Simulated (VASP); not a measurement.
# La3GaBr3 in VASP: notebook, part 2 of 2

VASP 6.6.1. Earlier steps stand in the parts before.

## (3) Single point, PBE

File INCAR:

```
SYSTEM = La3GaBr3
PREC = Accurate ; ENCUT = 400
EDIFF = 1E-6 ; ISMEAR = -1
SIGMA = 0.05 ; LREAL = .FALSE.
LASPH = .TRUE. ; NELM = 200
ALGO = Normal ; ISIF = 2
LWAVE = .FALSE. ; LCHARG = .FALSE.
GGA = PE ; NBANDS = 42
GGA_COMPAT = .FALSE. ; LMAXMIX = 6
```

File KPOINTS:

```
regular mesh
0
G
  3 3 2
  0 0 0
```

File POSCAR:

```
La3GaBr3
1.0
    5.9524690000     -0.2072020000     -0.3366090000
   -0.4500340000      6.0578180000     -0.1032780000
   -1.2826110000      0.8314500000      6.6225190000
La Br Ga
3 3 1
Direct
    0.3438157018      0.5855166528      0.1505935201
    0.9371426690      0.0291988748      0.8174639073
    0.3771032870      0.0612200207      0.4763747815
    0.8070224873      0.8501424593      0.2551150167
    0.9174781390      0.3554148890      0.4026274500
    0.6731604261      0.3575997196      0.9077853973
    0.1945012698      0.5727895181      0.6618670983
```

Potentials or basis: VASP PAW PBE potentials, release 64 (La, Br, Ga_d).

Launch:

```bash
cat potpaw_PBE.64/La/POTCAR potpaw_PBE.64/Br/POTCAR potpaw_PBE.64/Ga_d/POTCAR > POTCAR
mpirun -np 1 vasp_std > vasp.out
```

OUTCAR:

```text
SYSTEM = La3GaBr3
   PREC = Accurate
   ENCUT = 400
   EDIFF = 1E-6
   ISMEAR = -1
   LREAL = .FALSE.
   LASPH = .TRUE.
   NELM = 200
   ISIF = 2
   GGA = PE

 ion  position               nearest neighbor table
   1  0.344  0.586  0.151-   4 3.01   7 3.23   3 3.65
   2  0.937  0.029  0.817-   6 2.88   5 3.23   3 3.57
   3  0.377  0.061  0.476-   7 3.27   2 3.57   1 3.65
   4  0.807  0.850  0.255-   1 3.01
   5  0.917  0.355  0.403-   7 2.49   2 3.23
   6  0.673  0.358  0.908-   2 2.88
   7  0.195  0.573  0.662-   5 2.49   1 3.23   3 3.27

  LATTYP: Found a triclinic cell.
 ALAT       =     6.7966284278
 B/A-ratio  =     1.1558034262
 C/A-ratio  =     0.8938828161
 COS(alpha) =     0.0215982439
 COS(beta)  =     0.1193938592
 COS(gamma) =     0.6772251926

  Lattice vectors:

 A1 = (  -1.2826110000,   0.8314500000,   6.6225190000)
 A2 = (   4.6698580000,   0.6242480000,   6.2859100000)
 A3 = (  -0.4500340000,   6.0578180000,  -0.1032780000)

Analysis of symmetry for initial positions (statically):
=====================================================================
 Subroutine PRICEL returns:
 Original cell was already a primitive cell.

 Routine SETGRP: Setting up the symmetry group for a
 triclinic supercell.

 Subroutine GETGRP returns: Found  1 space group operations
 (whereof  1 operations were pure point group operations)
 out of a pool of  2 trial point group operations.

The static configuration has the point symmetry C_1 .

Analysis of symmetry for dynamics (positions and initial velocities):
=====================================================================
 Subroutine PRICEL returns:
 Original cell was already a primitive cell.

 Routine SETGRP: Setting up the symmetry group for a
 triclinic supercell.

[... 117 lines left out ...]
   IMIX   =      4    mixing-type and parameters
     AMIX     =   0.40;   BMIX     =  1.00
     AMIX_MAG =   1.60;   BMIX_MAG =  1.00
  volume/ion in A,a.u.               =      33.74       227.69
  Fermi-wavevector in a.u.,A,eV,Ry     =   1.075689  2.032757 15.743388  1.157106
  Thomas-Fermi vector in A             =   2.211552
   LORBIT       =      0    0 simple, 1 ext, 2 COOP (PROOUT), +10 PAW based schemes
   GGA     = PE    functional components
   LHFCALC =     F    Hartree Fock is set to
   AEXX    =    0.0000 exact exchange contribution
   IVDW    =     0    specifies the selected vdW correction
   LEPSILON=     F    determine dielectric tensor
   LRPA    =     F    only Hartree local field effects (RPA)
 non-spin polarized calculation
  energy-cutoff  :      400.00
  volume of cell :      236.18
 maximum number of plane-waves:      4302
   NGX = 19   NGY = 19   NGZ = 23

 number of electron      66.9999982 magnetization

 Free energy of the ion-electron system (eV)
  ---------------------------------------------------
  ext. energy  EPLUGINS =         0.00000000
  ---------------------------------------------------
  free energy    TOTEN  =       -26.88305757 eV

  energy without entropy =      -26.82101489  energy(sigma->0) =      -26.85203623

 E-fermi :   5.6021     XC(G=0):  -8.9189

 val. band max:        5.5822610666   @ k =  -0.3333   0.3333   0.5000
 cond. band min:       5.6201369780   @ k =   0.3333   0.0000  -0.0000
 fundamental gap:      0.0378759115
 Fermi energy:         5.6020565630

 k-point     1 :       0.0000    0.0000    0.0000
  band No.  band energies     occupation
      1     -28.1223      2.00000
      2     -28.0615      2.00000
      3     -27.9519      2.00000
      4     -12.2053      2.00000
      5     -12.1375      2.00000
      6     -11.9799      2.00000
[... 439 lines left out ...]
     41       6.5262      0.00000
     42       6.5746      0.00000

------------------------ aborting loop because EDIFF is reached ----------------------------------------

  FORCE on cell =-STRESS in cart. coord.  units (eV):
  Direction    XX          YY          ZZ          XY          YZ          ZX
  --------------------------------------------------------------------------------------
  -------------------------------------------------------------------------------------
  Total       -2.2263514     -0.3436452     -2.4010674     -0.7493367     -0.7096212      4.1571438
  in kB      -15.1030597     -2.3312108    -16.2882928     -5.0833292     -4.8139084     28.2011139
  external PRESSURE =     -11.2408544 kB  Pullay stress =       0.0000000 kB

 VOLUME and BASIS-vectors are now :
 -----------------------------------------------------------------------------
  energy-cutoff  :      400.00
  volume of cell :      236.18
      direct lattice vectors                 reciprocal lattice vectors
     5.952469000 -0.207202000 -0.336609000     0.170227085  0.013179995  0.031313859
    -0.450034000  6.057818000 -0.103278000     0.004625011  0.165081454 -0.019830050
    -1.282611000  0.831450000  6.622519000     0.008724419  0.003244353  0.152282314

 POSITION                                       TOTAL-FORCE (eV/Angst)
 -----------------------------------------------------------------------------------
      1.58990      3.60092      0.82111        -0.151191     -0.462276     -0.263701
      4.51668      0.66238      5.09520         0.308888     -0.093417      0.503326
      1.60614      0.68881      3.02154        -0.279204      0.428669     -0.295983
      4.09397      5.19491      1.33005        -0.184939      0.382337     -0.414014
      4.78490      2.29770      2.32087        -0.491274     -1.198089      0.316782
      2.68170      2.78157      5.74830        -0.073711      0.209497     -0.342357
      0.05107      3.97986      4.25860         0.871432      0.733280      0.495947
 -----------------------------------------------------------------------------------
    total drift:                                0.001357     -0.000486     -0.000051

  FREE ENERGIE OF THE ION-ELECTRON SYSTEM (eV)
  ---------------------------------------------------
  free  energy   TOTEN  =       -26.8830575744 eV

  energy  without entropy=      -26.8210148931  energy(sigma->0) =      -26.85203623
```

stdout:

```text
POSCAR found type information on POSCAR LaBrGa
 POSCAR found :  3 types and       7 ions
 scaLAPACK will be used
 LDA part: xc-table for (Slater+PW92), standard interpolation
 POSCAR, INCAR and KPOINTS ok, starting setup
 FFT: planning ... GRIDC
 FFT: planning ... GRID_SOFT
 FFT: planning ... GRID
 WAVECAR not read
 entering main loop
```

Wall time 2.6 min (1 thread of Intel Xeon 8481C, shared host); peak memory 0.3 GiB.

Results:

```yaml
Free_energy: -26.8831 eV
Pressure: -1.1 GPa
Largest_force: 1.333 eV/Å
Band_gap_on_the_k_mesh: zero (an odd number of electrons rules out a gap without spin polarisation)
```

Forces on the atoms (eV/Å):
```
La  -0.151 -0.462 -0.264
La   0.309 -0.093  0.503
La  -0.279  0.429 -0.296
Br  -0.185  0.382 -0.414
Br  -0.491 -1.198  0.317
Br  -0.074  0.209 -0.342
Ga   0.871  0.733  0.496
```

Levels at points of the mesh, in eV from the Fermi level:
| k point | band 29 | band 30 | band 31 | band 32 | band 33 | band 34 | band 35 | band 36 | band 37 | band 38 |
| --- | --- | --- | --- | --- | --- | --- | --- | --- | --- | --- |
| (0.00, 0.00, 0.00) | -3.61 | -2.68 | -0.98 | -0.63 | -0.31 | 0.28 | 0.30 | 0.44 | 0.67 | 0.83 |
| (0.00, 0.00, 0.50) | -2.98 | -2.77 | -1.38 | -0.59 | -0.38 | -0.05 | 0.31 | 0.38 | 0.63 | 0.83 |

Caveat: the k points lie up to 0.48 Å⁻¹ apart, too coarse for converged energies and pressures of a metal; spin-orbit coupling is left out, which moves the levels of the heavy elements; an odd number of electrons without spin polarisation forces a metal; a magnetic or distorted state may lie lower.

## (4) Single point, PBE

File INCAR:

```
SYSTEM = La3GaBr3
ALGO = Normal
EDIFF = 1E-6
ENCUT = 400
GGA = PE
GGA_COMPAT = .FALSE.
ISIF = 2
ISMEAR = -1
LASPH = .TRUE.
LCHARG = .FALSE.
LMAXMIX = 6
LREAL = .FALSE.
LWAVE = .FALSE.
NBANDS = 42
NELM = 200
PREC = Accurate
SIGMA = 0.05
```

File KPOINTS:

```
k-points
0
G
  3 3 2
  0 0 0
```

File POSCAR:

```
La3GaBr3
1.0
    5.9524690000     -0.2072020000     -0.3366090000
   -0.4500340000      6.0578180000     -0.1032780000
   -1.2826110000      0.8314500000      6.6225190000
La Br Ga
3 3 1
Direct
    0.3489144174      0.5851868472      0.1501369283
    0.9346187771      0.0381008805      0.8193104579
    0.3764038185      0.0760007032      0.4733143255
    0.7922953549      0.8279337696      0.2449925913
    0.9218035351      0.3505103250      0.4368786819
    0.6576559724      0.3509718222      0.8786183304
    0.2290328256      0.6003390838      0.6779988597
```

Launch:

```bash
cat potpaw_PBE.64/La/POTCAR potpaw_PBE.64/Br/POTCAR potpaw_PBE.64/Ga_d/POTCAR > POTCAR
mpirun -np 1 vasp_std > vasp.out
```

Wall time 2.4 min (1 thread of Intel Xeon 8481C, shared host); peak memory 0.3 GiB.

Results (log left out):

| Item | Value |
| --- | --- |
| Free energy | -27.0783 eV |
| Pressure | -0.1 GPa |
| Largest force | 1.340 eV/Å |
| Band gap on the k mesh | zero (an odd number of electrons rules out a gap without spin polarisation) |

Forces in eV/Å, atoms in the order of the input:
```
La  -0.535 -0.557  0.009
La   0.663 -0.614  0.663
La  -0.185  0.422 -0.300
Br   0.328  0.933 -0.358
Br  -0.380 -1.273 -0.176
Br  -0.245  0.482  0.284
Ga   0.354  0.607 -0.122
```

Stress tensor (GPa, compression positive):
```
 0.14 -0.86  2.38
-0.86  0.30 -0.91
 2.38 -0.91 -0.80
```

Levels at points of the mesh, in eV from the Fermi level:
```tsv
k point	band 29	band 30	band 31	band 32	band 33	band 34	band 35	band 36	band 37	band 38
(0.00, 0.00, 0.00)	-3.88	-3.07	-0.95	-0.58	-0.31	0.21	0.30	0.47	0.79	0.84
(0.00, 0.00, 0.50)	-3.41	-3.20	-1.44	-0.63	-0.30	-0.02	0.34	0.44	0.65	0.86
```

Caveat: the k points lie up to 0.48 Å⁻¹ apart, too coarse for converged energies and pressures of a metal; spin-orbit coupling is left out, which moves the levels of the heavy elements; an odd number of electrons without spin polarisation forces a metal; a magnetic or distorted state may lie lower.

## (5) Overview

```csv
cell,gap on the mesh (eV),pressure (GPa),largest force (eV/Å)
"as given, atomic positions A",none,-1.1,2.25
"as given, atomic positions B",none,-1.1,1.33
"as given, atomic positions C",none,-0.1,1.34
```

Alike in all rows: task single point; level PBE; potentials or basis VASP PAW PBE potentials, release 64 (La, Br, Ga_d); no spin polarisation; k mesh 3 × 3 × 2; cutoff (eV) 400; smearing fermi-dirac 0.05 eV.

Caveats: all runs use coarse meshes; spin-orbit coupling is left out, which moves the levels of the heavy elements; an odd number of electrons without spin polarisation forces a metal; a magnetic or distorted state may lie lower.

Absolute energies hang on the potentials; compare differences alone.

The gap in the log of VASP goes by the Fermi energy; the results here count the filled bands.